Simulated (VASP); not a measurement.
Write the native input for VASP 6.6.1 that does the following.

```
Task                   : single point
Functional             : PBE
Potentials or basis    : VASP PAW PBE potentials, release 64 (N, Si, B)
Cutoff                 : 600 eV
k mesh                 : 6 × 6 × 3
Occupations            : fermi-dirac, width 0.1 eV
Spin                   : no spin polarisation
Dipole correction      : no
Further INCAR settings : ALGO = Normal; EDIFF = 1e-06; NBANDS = 24
```

The structure of Si3BN3 lies in POSCAR:

```
Si3BN3
1.0
    3.1542310000      0.0000000000      0.0000000000
    0.0000000000      3.1542310000      0.0000000000
    0.0000000000      0.0000000000      7.2991480000
N Si B
3 3 1
Direct
    0.0000000000      0.0000000000      0.3354000000
    0.0000000000      0.0000000000      0.6646000000
    0.5000000000      0.5000000000      0.0000000000
    0.5000000000      0.5000000000      0.2778000000
    0.5000000000      0.5000000000      0.7222000000
    0.0000000000      0.0000000000      0.0000000000
    0.0000000000      0.0000000000      0.5000000000
```

The input as run:

INCAR

```
SYSTEM = Si3BN3
PREC = Accurate
ENCUT = 600
EDIFF = 1E-6
ISMEAR = -1
SIGMA = 0.1
LREAL = .FALSE.
LASPH = .TRUE.
NELM = 120
ALGO = Normal
ISIF = 2
LWAVE = .FALSE.
LCHARG = .FALSE.
GGA = PE
NBANDS = 24
GGA_COMPAT = .FALSE.
```

KPOINTS

```
regular mesh
0
G
  6 6 3
  0 0 0
```

Potentials or basis: VASP PAW PBE potentials, release 64 (N, Si, B).

Command:

```bash
$ cat potpaw_PBE.64/N/POTCAR potpaw_PBE.64/Si/POTCAR potpaw_PBE.64/B/POTCAR > POTCAR
$ mpirun -np 1 vasp_std > vasp.out
```

Results of the run:

- Pressure: 33.3 GPa
- Largest force: 12.692 eV/Å
- Band gap on the k mesh: zero (bands 15 and 16 overlap by 0.76 eV)

Caveat: the stress differs along the axes, from 17 to 65 GPa; forces of over 1 eV/Å act on the atoms, so gaps and moduli don't describe the material at rest.

Run time: 45 s on 1 thread of Intel(R) Xeon(R) Processor (Emerald Rapids), with other jobs on the host, peak memory 0.21 GiB.
